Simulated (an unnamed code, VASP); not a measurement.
**Two plane-wave programs on CaO**

```xyz
2
Lattice="0.0000 2.4154 2.4154 2.4154 0.0000 2.4154 2.4154 2.4154 0.0000" Properties=species:S:1:pos:R:3 pbc="T T T"
Ca    0.0000    0.0000    0.0000
O     2.4154    2.4154    2.4154
```

Alike in both runs: task relaxation of cell and atoms; functional PBE; k mesh 8 × 8 × 8; occupations gaussian, width 0.02 eV; no spin polarisation.

|  | VASP | unnamed code |
| --- | --- | --- |
| version | VASP 6.6.1 | unnamed code |
| potentials or method | VASP PAW PBE potentials, release 64 (Ca_sv, O) | scalar-relativistic, plane waves, PAW |
| plane-wave cutoff (eV) | 600 | 420 |
| valence electrons in the cell | 16 | 16 |

```tsv
	VASP	unnamed code	unnamed code less VASP
gap on the k mesh at the Fermi level, each at its own relaxed structure (eV)	3.64	3.66	+0.016
relaxed volume (Å³/atom)	14.15	14.09	-0.061
relaxed length of the cell vector where the two differ most in proportion (Å)	3.421	3.416	-0.0050
```

Run times:

|  | VASP | unnamed code |
| --- | --- | --- |
| wall time | not given | 1.8 s |
| run on | 1 core | 1 thread |
| processor | Intel Xeon 6975P-C (Granite Rapids) | Intel Xeon at 2.7 GHz |
| launch command | `mpirun -np 1 vasp_std > vasp.out` | `dft run input.yaml --threads 1 --pin off --max-ram 2560MiB --backend cpu --events-out ev --progress --plain --runs-dir out` |

Each run was timed once on a host shared with other jobs, which can slow it. The unnamed code's time covers its whole relaxation, of 2 steps. The unnamed code was a development build.
